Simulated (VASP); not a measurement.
# AlC18 in VASP: further runs

The runs below take AlC18 through single point, with PBE.

Program: VASP 6.6.1. These are calculated values, not measurements. Logs are shortened: lines on timing, memory, paths and dates and some standing lists are left out, and cuts for length are marked.

### 1 The cell of the first run

The cell holds a slab with vacuum, 19 atoms: a = 7.398 Å, b = 7.398 Å, c = 11.000 Å, α = 90.00°, β = 90.00°, γ = 120.00°.

### 2 Single point, PBE, collinear spin, zero start

Contents of INCAR:

```
SYSTEM = AlC18
  ALGO = Normal
  EDIFF = 1E-6
  ENCUT = 520
  GGA = PE
  GGA_COMPAT = .FALSE.
  ISIF = 2
  ISMEAR = -1
  ISPIN = 2
  LASPH = .TRUE.
  LCHARG = .FALSE.
  LORBIT = 11
  LREAL = .FALSE.
  LWAVE = .FALSE.
  MAGMOM = 0 0 0 0 0 0 0 0 0 0 0 0 0 0 0 0 0 0 0
  NBANDS = 56
  NELM = 200
  NELMDL = -8
  PREC = Accurate
  SIGMA = 0.02
```

Contents of KPOINTS:

```
k-points
0
G
  1 1 1
  0 0 0
```

Contents of POSCAR:

```
AlC18
1.0
    7.3980000000      0.0000000000      0.0000000000
   -3.6990000000      6.4068560000      0.0000000000
    0.0000000000      0.0000000000     11.0000000000
C Al
18 1
Direct
   -0.0030298999     -0.0068884020      0.0903338182
    0.2189806878      0.1040941142      0.0905191818
   -0.0037874532      0.3268403410      0.0905717273
    0.2178938538      0.4368885456      0.0903413636
   -0.0037586435      0.6585643567      0.0904000909
    0.2179047828      0.7702242722      0.0903157273
    0.3290196837     -0.0075445741      0.0903502727
    0.5506991895      0.1040991088      0.0905048182
    0.3290105998      0.3257708617      0.0903268182
    0.5506744751      0.4357636569      0.0903410909
    0.3279058018      0.6585604546      0.0903835455
    0.5499382915      0.7695965072      0.0901167273
    0.6617316338     -0.0068816905      0.0903100000
    0.8852105662      0.1048339466      0.0904140909
    0.6623474323      0.3257716421      0.0903258182
    0.8845816644      0.4368883896      0.0903448182
    0.6616992103      0.6578090720      0.0900412727
    0.8852480493      0.7696007215      0.0901426364
    0.7708754591      0.8767679498      0.2802799091
```

Potentials or basis: VASP PAW PBE potentials, release 64 (C, Al).

The run is started by

```bash
cat potpaw_PBE.64/C/POTCAR potpaw_PBE.64/Al/POTCAR > POTCAR
mpirun -np 1 vasp_gam > vasp.out
```

OUTCAR:

```text
SYSTEM = AlC18
   EDIFF = 1E-6
   ENCUT = 520
   GGA = PE
   ISIF = 2
   ISMEAR = -1
   ISPIN = 2
   LASPH = .TRUE.
   LORBIT = 11
   LREAL = .FALSE.
   NELM = 200
   NELMDL = -8
   PREC = Accurate

 ion  position               nearest neighbor table
   1  0.997  0.993  0.090-   2 1.42  14 1.43  18 1.43  19 2.54
   2  0.219  0.104  0.091-   9 1.42   7 1.42   1 1.42
   3  0.996  0.327  0.091-  16 1.42   4 1.42  14 1.42
   4  0.218  0.437  0.090-  11 1.42   3 1.42   9 1.42
   5  0.996  0.659  0.090-   6 1.42  16 1.42  18 1.42
   6  0.218  0.770  0.090-   5 1.42  11 1.42   7 1.42
   7  0.329  0.992  0.090-   2 1.42   8 1.42   6 1.42
   8  0.551  0.104  0.091-  15 1.42   7 1.42  13 1.42
   9  0.329  0.326  0.090-  10 1.42   2 1.42   4 1.42
  10  0.551  0.436  0.090-   9 1.42  15 1.42  17 1.42
  11  0.328  0.659  0.090-   6 1.42   4 1.42  12 1.42
  12  0.550  0.770  0.090-  11 1.42  13 1.43  17 1.43  19 2.53
  13  0.662  0.993  0.090-   8 1.42  14 1.43  12 1.43  19 2.54
  14  0.885  0.105  0.090-   3 1.42  13 1.43   1 1.43  19 2.55
  15  0.662  0.326  0.090-  10 1.42   8 1.42  16 1.42
  16  0.885  0.437  0.090-   5 1.42   3 1.42  15 1.42
  17  0.662  0.658  0.090-  10 1.42  12 1.43  18 1.43  19 2.52
  18  0.885  0.770  0.090-   5 1.42   1 1.43  17 1.43  19 2.53
  19  0.771  0.877  0.280-  17 2.52  12 2.53  18 2.53  13 2.54   1 2.54  14 2.55

  LATTYP: Found a hexagonal cell.
 ALAT       =     7.3980000000
 C/A-ratio  =     1.4868883482

  Lattice vectors:

 A1 = (   7.3980000000,   0.0000000000,   0.0000000000)
 A2 = (  -3.6990000000,   6.4068560000,   0.0000000000)
 A3 = (   0.0000000000,   0.0000000000,  11.0000000000)

Analysis of symmetry for initial positions (statically):
=====================================================================
 Subroutine PRICEL returns:
 Original cell was already a primitive cell.

 Routine SETGRP: Setting up the symmetry group for a
 hexagonal supercell.

 Subroutine GETGRP returns: Found  1 space group operations
 (whereof  1 operations were pure point group operations)
 out of a pool of 24 trial point group operations.

The static configuration has the point symmetry C_1 .

Analysis of symmetry for dynamics (positions and initial velocities):
=====================================================================
 Subroutine PRICEL returns:
 Original cell was already a primitive cell.

 Routine SETGRP: Setting up the symmetry group for a
 hexagonal supercell.

 Subroutine GETGRP returns: Found  1 space group operations
 (whereof  1 operations were pure point group operations)
 out of a pool of 24 trial point group operations.

The dynamic configuration has the point symmetry C_1 .

Analysis of structural, dynamic, and magnetic symmetry:
=====================================================================
 Subroutine PRICEL returns:
 Original cell was already a primitive cell.

 Routine SETGRP: Setting up the symmetry group for a
 hexagonal supercell.

 Subroutine GETGRP returns: Found  1 space group operations
 (whereof  1 operations were pure point group operations)
 out of a pool of 24 trial point group operations.

The overall configuration has the point symmetry C_1 .

 Subroutine INISYM returns: Found  1 space group operations
 (whereof  1 operations are pure point group operations),
 and found     1 'primitive' translations

----------------------------------------------------------------------------------------

                                     Primitive cell

  volume of cell :     521.3771

  direct lattice vectors                    reciprocal lattice vectors
     7.398000000  0.000000000  0.000000000     0.135171668  0.078041398  0.000000000
    -3.699000000  6.406856000  0.000000000     0.000000000  0.156082796  0.000000000
     0.000000000  0.000000000 11.000000000     0.000000000  0.000000000  0.090909091

  length of vectors
     7.398000000  7.398000054 11.000000000     0.156082797  0.156082796  0.090909091

  position of ions in fractional coordinates (direct lattice)
     0.996970100  0.993111598  0.090333818
[... 72 lines left out ...]
   total plane-waves  NPLWV = 263424
   dimension x,y,z NGX =    56 NGY =   56 NGZ =   84
   dimension x,y,z NGXF=   112 NGYF=  112 NGZF=  168
   ions per type =              18   1
   NGX,Y,Z   is equivalent  to a cutoff of  12.58, 12.58, 12.70 a.u.
   NGXF,Y,Z  is equivalent  to a cutoff of  25.17, 25.17, 25.39 a.u.
 SYSTEM =  AlC18
   PREC   = accura    normal or accurate (medium, high low for compatibility)
   ISTART =      0    job   : 0-new  1-cont  2-samecut
   ICHARG =      2    charge: 1-file 2-atom 10-const
   ISPIN  =      2    spin polarized calculation?
   LNONCOLLINEAR =      F non collinear calculations
   LSORBIT =      F    spin-orbit coupling
   LASPH  =      T    aspherical Exc in radial PAW
   ENCUT  =  520.0 eV  38.22 Ry    6.18 a.u.  13.76 13.76 20.45*2*pi/ulx,y,z
   NELM   =    200;   NELMIN=  2; NELMDL= -8     # of ELM steps
   EDIFF  = 0.1E-05   stopping-criterion for ELM
   LREAL  =      F    real-space projection
   EDIFFG = 0.1E-04   stopping-criterion for IOM
   NSW    =      0    number of steps for IOM
   IBRION =     -1    ionic relax: 0-MD 1-quasi-New 2-CG
   NFREE  =      0    steps in history (QN), initial steepest desc. (CG)
   ISIF   =      2    stress and relaxation
   ISYM   =      2    0-nonsym 1-usesym 2-fastsym
   POTIM  = 0.5000    time-step for ionic-motion
   TEBEG  =    0.0;   TEEND  =   0.0 temperature during run
   PSTRESS=    0.0 pullay stress
   NELECT =      75.0000    total number of electrons
   NUPDOWN=      -1.0000    fix difference up-down
   EMIN   =  10.00;   EMAX   =-10.00  energy-range for DOS
   EFERMI =   0.00;   METHOD = LEGACY
   ISMEAR =    -1;   SIGMA  =   0.02  broadening in eV -4-tet -1-fermi 0-gaus
   EFERMI_NEDOS =   21; number of points for ismear=-14 and -15
   IALGO  =     38    algorithm
   IMIX   =      4    mixing-type and parameters
     AMIX     =   0.40;   BMIX     =  1.00
     AMIX_MAG =   1.60;   BMIX_MAG =  1.00
  volume/ion in A,a.u.               =      27.44       185.18
  Fermi-wavevector in a.u.,A,eV,Ry     =   0.857784  1.620977 10.011076  0.735793
  Thomas-Fermi vector in A             =   1.974890
   LORBIT       =     11    0 simple, 1 ext, 2 COOP (PROOUT), +10 PAW based schemes
   GGA     = PE    functional components
   LHFCALC =     F    Hartree Fock is set to
   AEXX    =    0.0000 exact exchange contribution
   IVDW    =     0    specifies the selected vdW correction
   LEPSILON=     F    determine dielectric tensor
   LRPA    =     F    only Hartree local field effects (RPA)
 spin polarized calculation
  energy-cutoff  :      520.00
  volume of cell :      521.38
 maximum number of plane-waves:      7050
 NGX is ok and might be reduce to    54

 number of electron      74.9999998 magnetization       0.0009070

 number of electron      74.9999998 magnetization      -0.0004437

 Free energy of the ion-electron system (eV)
  ---------------------------------------------------
  ext. energy  EPLUGINS =         0.00000000
  ---------------------------------------------------
  free energy    TOTEN  =      -163.21976579 eV

  energy without entropy =     -163.16889515  energy(sigma->0) =     -163.19433047

 E-fermi :  -1.1896     XC(G=0):  -4.5054

 val. band max:       -1.2790547226   @ k =   0.0000   0.0000   0.0000
 cond. band min:      -1.1688556339   @ k =   0.0000   0.0000   0.0000
 fundamental gap:      0.1101990887
 Fermi energy:        -1.1895603264

 spin component 1

 k-point     1 :       0.0000    0.0000    0.0000
  band No.  band energies     occupation
      1     -20.6398      1.00000
      2     -18.2128      1.00000
      3     -18.1518      1.00000
      4     -18.1518      1.00000
      5     -17.8812      1.00000
      6     -17.8808      1.00000
[... 41 lines left out ...]
     48       3.8478      0.00000
     49       3.9347      0.00000
 Fermi energy:        -1.1895603264

 spin component 2

 k-point     1 :       0.0000    0.0000    0.0000
  band No.  band energies     occupation
      1     -20.6398      1.00000
      2     -18.2128      1.00000
      3     -18.1518      1.00000
      4     -18.1518      1.00000
      5     -17.8812      1.00000
      6     -17.8808      1.00000
[... 41 lines left out ...]
     48       3.8481      0.00000
     49       3.9346      0.00000
 [bands above 49 left out]

------------------------ aborting loop because EDIFF is reached ----------------------------------------

  FORCE on cell =-STRESS in cart. coord.  units (eV):
  Direction    XX          YY          ZZ          XY          YZ          ZX
  --------------------------------------------------------------------------------------
  -------------------------------------------------------------------------------------
  Total        8.0716881      8.0683829     -0.1783735     -0.0003326      0.0253305      0.0017647
  in kB       24.8040718     24.7939149     -0.5481368     -0.0010221      0.0778399      0.0054228
  external PRESSURE =      16.3499500 kB  Pullay stress =       0.0000000 kB

 VOLUME and BASIS-vectors are now :
 -----------------------------------------------------------------------------
  energy-cutoff  :      520.00
  volume of cell :      521.38
      direct lattice vectors                 reciprocal lattice vectors
     7.398000000  0.000000000  0.000000000     0.135171668  0.078041398  0.000000000
    -3.699000000  6.406856000  0.000000000     0.000000000  0.156082796  0.000000000
     0.000000000  0.000000000 11.000000000     0.000000000  0.000000000  0.090909091

 POSITION                                       TOTAL-FORCE (eV/Angst)
 -----------------------------------------------------------------------------------
      3.70206      6.36272      0.99367        -1.690896     -0.989930      0.087046
      1.23497      0.66692      0.99571         1.755104      0.988766     -0.121727
      6.16100      2.09402      0.99629        -0.003242      2.010787     -0.120755
     -0.00407      2.79908      0.99375        -1.757486      1.019932      0.033874
      4.93416      4.21933      0.99440         1.739675     -1.029786     -0.123942
     -1.23700      4.93472      0.99347        -0.001600     -2.011608      0.034848
[... 11 lines left out ...]
      3.70231      4.93072      0.99157        -1.720279      0.981906      0.098023
      2.45977      5.61733      3.08308         0.000991      0.013795     -0.026488
 -----------------------------------------------------------------------------------
    total drift:                                0.000168      0.000259      0.000907

  FREE ENERGIE OF THE ION-ELECTRON SYSTEM (eV)
  ---------------------------------------------------
  free  energy   TOTEN  =      -163.2197657933 eV

  energy  without entropy=     -163.1688951498  energy(sigma->0) =     -163.19433047

 total charge

# of ion       s       p       d       tot
------------------------------------------
    1        0.851   1.796   0.000   2.647
    2        0.848   1.822   0.000   2.670
    3        0.847   1.823   0.000   2.670
    4        0.851   1.807   0.000   2.658
    5        0.848   1.822   0.000   2.670
    6        0.851   1.806   0.000   2.657
[... 11 lines left out ...]
   18        0.851   1.797   0.000   2.648
   19        0.610   0.149   0.000   0.759
--------------------------------------------------
tot         15.905  32.705   0.000  48.610

 magnetization (x)

# of ion       s       p       d       tot
------------------------------------------
    1        0.000   0.000   0.000   0.000
    2        0.000   0.000   0.000   0.000
    3       -0.000  -0.000   0.000  -0.000
    4        0.000  -0.000   0.000  -0.000
    5       -0.000  -0.000   0.000  -0.000
    6        0.000  -0.000   0.000  -0.000
[... 11 lines left out ...]
   18       -0.000  -0.000   0.000  -0.000
   19       -0.000  -0.000   0.000  -0.000
--------------------------------------------------
tot          0.000  -0.001   0.000  -0.001
```

Wall time 5.8 min (1 thread of Intel Xeon 8481C, shared host); peak memory 0.76 GiB.

Results:

| Quantity | Value |
| --- | --- |
| Free energy | -163.2198 eV |
| Largest force | 2.041 eV/Å |
| Net moment | 0.00 μB per cell |
| Valence electrons inside the program's atomic spheres | C 2.65, 2.67, 2.66 (each value once); Al 0.76 |

Forces on the atoms (eV/Å):
```
C   -1.691 -0.990  0.087
C    1.755  0.989 -0.122
C   -0.003  2.011 -0.121
C   -1.757  1.020  0.034
C    1.740 -1.030 -0.124
C   -0.002 -2.012  0.035
C   -0.001  2.040  0.034
C   -1.755  0.990 -0.122
C    1.752 -1.006  0.035
C   -0.003 -2.025 -0.126
C   -1.740 -1.031 -0.124
C    1.723  0.983  0.100
C    1.694 -0.991  0.088
C   -0.002 -1.947  0.083
C   -1.748 -1.008  0.035
C    1.760  1.018  0.034
C   -0.002  1.993  0.104
C   -1.720  0.982  0.098
Al   0.001  0.014 -0.026
```

Caveat: the k points lie up to 0.98 Å⁻¹ apart, too coarse for converged energies, forces and pressures; there is no dipole correction, which matters where the two faces differ; no moment was typed at the start, so none could form.

### 3 Single point, PBE, collinear spin, zero start

Contents of INCAR:

```
ALGO = Normal
EDIFF = 1E-6
ENCUT = 520
GGA = PE
GGA_COMPAT = False
ISIF = 2
ISMEAR = -1
ISPIN = 2
LASPH = True
LCHARG = True
LELF = True
LORBIT = 11
LREAL = False
LVHAR = True
LWAVE = False
MAGMOM = 0 0 0 0 0 0 0 0 0 0 0 0 0 0 0 0 0 0 0
NBANDS = 56
NELM = 200
NELMDL = -8
PREC = Accurate
SIGMA = 0.02
```

Contents of KPOINTS:

```
k-points
0
Gamma
  1 1 1
```

Contents of POSCAR:

```
AlC18
1.0
    7.3980000000      0.0000000000      0.0000000000
   -3.6990000000      6.4068560000      0.0000000000
    0.0000000000      0.0000000000     11.0000000000
C Al
18 1
Direct
   -0.0043136496     -0.0075445741      0.0903502727
    0.2173658561      0.1040991088      0.0905048182
   -0.0043227335      0.3257708617      0.0903268182
    0.2173411418      0.4357636569      0.0903410909
   -0.0054275315      0.6585604546      0.0903835455
    0.2166049581      0.7695965072      0.0901167273
    0.3283983005     -0.0068816905      0.0903100000
    0.5518772328      0.1048339466      0.0904140909
    0.3290140990      0.3257716421      0.0903258182
    0.5512483310      0.4368883896      0.0903448182
    0.3283658769      0.6578090720      0.0900412727
    0.5519147160      0.7696007215      0.0901426364
    0.6636367668     -0.0068884020      0.0903338182
    0.8856473545      0.1040941142      0.0905191818
    0.6628792135      0.3268403410      0.0905717273
    0.8845605205      0.4368885456      0.0903413636
    0.6629080232      0.6585643567      0.0904000909
    0.8845714495      0.7702242722      0.0903157273
    0.4375421258      0.8767679498      0.2802799091
```

Potentials or basis: VASP PAW PBE potentials, release 64 (C, Al).

The run is started by

```bash
cat potpaw_PBE.64/C/POTCAR potpaw_PBE.64/Al/POTCAR > POTCAR
mpirun -np 1 vasp_gam > vasp.out
```

Wall time 7.9 min (1 thread of Intel Xeon 8481C, shared host); peak memory 0.76 GiB.

The run converged. Its results:

| Item | Value |
| --- | --- |
| Free energy | -163.2198 eV |
| Largest force | 2.041 eV/Å |
| Net moment | 0.00 μB per cell |
| Valence electrons inside the program's atomic spheres | C 2.66, 2.67, 2.65 (each value once); Al 0.76 |

Forces in eV/Å, atoms in the order of the input:
```
C   -0.001  2.041  0.034
C   -1.756  0.990 -0.122
C    1.752 -1.006  0.035
C   -0.004 -2.025 -0.126
C   -1.740 -1.031 -0.124
C    1.723  0.982  0.100
C    1.695 -0.991  0.088
C   -0.002 -1.948  0.083
C   -1.748 -1.008  0.035
C    1.761  1.018  0.034
C   -0.002  1.993  0.103
C   -1.721  0.982  0.098
C   -1.691 -0.990  0.087
C    1.755  0.988 -0.122
C   -0.003  2.011 -0.121
C   -1.758  1.020  0.034
C    1.740 -1.030 -0.124
C   -0.001 -2.012  0.035
Al   0.001  0.014 -0.026
```

Levels at points of the mesh, in eV from the Fermi level:
Spin up:
```tsv
k point	band 35	band 36	band 37	band 38	band 39	band 40
(0.00, 0.00, 0.00)	-1.94	-0.09	-0.09	0.02	0.02	2.75
```
Spin down:
| k point | band 33 | band 34 | band 35 | band 36 | band 37 | band 38 | band 39 | band 40 | band 41 | band 42 |
| --- | --- | --- | --- | --- | --- | --- | --- | --- | --- | --- |
| (0.00, 0.00, 0.00) | -2.84 | -2.84 | -1.94 | -0.09 | -0.09 | 0.02 | 0.02 | 2.75 | 2.75 | 3.41 |

Caveat: the k points lie up to 0.98 Å⁻¹ apart, too coarse for converged energies, forces and pressures; there is no dipole correction, which matters where the two faces differ; no moment was typed at the start, so none could form.
